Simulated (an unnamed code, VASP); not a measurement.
**One calculation of La3Si2Br, two programs**

```xyz
6
Lattice="6.6162 0.0000 0.0000 -3.3081 5.7298 0.0000 0.0000 0.0000 4.3154" Properties=species:S:1:pos:R:3 pbc="T T T"
La    1.6541    2.8649    2.1577
La    3.3081    0.0000    2.1577
La   -1.6541    2.8649    2.1577
Si    3.3081    1.9099    0.0000
Si    0.0000    3.8199    0.0000
Br    0.0000    0.0000    0.0000
```

Change from the starting cell: species swapped into the YSi2Ru3 type (P6/mmm, No. 191).

Alike in both runs: task relaxation of cell and atoms; functional PBE; k mesh 3 × 3 × 4; occupations gaussian, width 0.1 eV; no spin polarisation.

|  | VASP | unnamed code |
| --- | --- | --- |
| version | VASP 6.6.1 | unnamed code |
| potentials or method | VASP PAW PBE potentials, release 64 (La, Si, Br), cutoff 600 eV | scalar-relativistic, plane waves, PAW |
| valence electrons in the cell | 48 | 48 |

```tsv
	VASP	unnamed code	unnamed code less VASP
gap on the k mesh at the Fermi level, each at its own relaxed structure (eV)	none	none	-
relaxed volume (Å³/atom)	36.20	36.10	-0.101
relaxed cell length with the largest relative difference (Å)	3.965	3.977	+0.0126
```

A gap of «none» marks a metal or a gap that the smearing closes.

The k mesh is coarse, so the values compare programs but aren't converged. Neither program's run includes spin-orbit coupling. Noted on VASP's run: the volume moved by over 15 %.

How long it took:

|  | VASP | unnamed code |
| --- | --- | --- |
| wall time | not given | 43 s |
| run on | 1 core | 1 thread |
| processor | Intel Xeon 8259CL | Arm Neoverse V1 |
| launch command | `mpirun -np 1 vasp_std > vasp.out` | `dft run input.yaml --threads 1 --pin off --max-ram 2048MiB --backend cpu --events-out ev --progress --plain --runs-dir out` |

Each run was timed once on a host shared with other jobs, which can slow it. The unnamed code's time covers its whole relaxation, of 8 steps. The unnamed code was a development build.
